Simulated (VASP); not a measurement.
Set up this calculation in VASP 6.6.1, as the native input.

```yaml
Task: single point
Functional: LDA
Potentials_or_basis: VASP PAW LDA potentials, release 64 (Ti_sv, Al)
Cutoff: 520 eV
k_mesh: 21 × 21 × 12
Occupations: gaussian, width 0.15 eV
Spin: collinear spin
Starting_moments: "[0.5, 0.0] μB"
Fixed_moment: 0.5 μB
Dipole_correction: no
Further_INCAR_settings: ALGO = Fast; EDIFF = 1e-06; NBANDS = 18
```

The structure of TiAl lies in POSCAR:

```
TiAl
1.0
    2.7740235071      0.0000000000      0.0000000000
   -1.3870117535      2.4023748278      0.0000000000
    0.0000000000      0.0000000000      4.5280453252
Ti Al
1 1
Direct
    0.0000000000      0.0000000000      0.0000000000
    0.3333333333      0.6666666667      0.5000000000
```

These files were run (other wordings do the same):

INCAR

```
ALGO = Fast
EDIFF = 1E-6
ENCUT = 520
ISIF = 2
ISMEAR = 0
ISPIN = 2
LASPH = T
LCHARG = T
LELF = T
LMAXMIX = 4
LORBIT = 11
LREAL = F
LVHAR = T
LWAVE = F
MAGMOM = 0.5 0
NBANDS = 18
NELM = 150
NUPDOWN = 0.5
PREC = Accurate
SIGMA = 0.15
```

KPOINTS

```
k-points
0
Gamma
  21 21 12
```

Potentials or basis: VASP PAW LDA potentials, release 64 (Ti_sv, Al).

The run is started by

```bash
$ cat potpaw_LDA.64/Ti_sv/POTCAR potpaw_LDA.64/Al/POTCAR > POTCAR
$ mpirun -np 1 vasp_std > vasp.out
```

It gave:

```
Pressure                                              : 5.5 GPa
Net moment                                            : 0.50 μB per cell
Site moments                                          : Ti +0.29; Al +0.02 μB
Valence electrons inside the program's atomic spheres : Ti 10.41; Al 0.86
```

Caveat: the cell stands under pressure; the total moment is fixed, so each spin has its own Fermi level and the state may be an excited one.

It took 6.3 min on 1 thread of Intel(R) Xeon(R) Platinum 8488C (Sapphire Rapids), with other jobs on the host, peak memory 0.36 GiB.
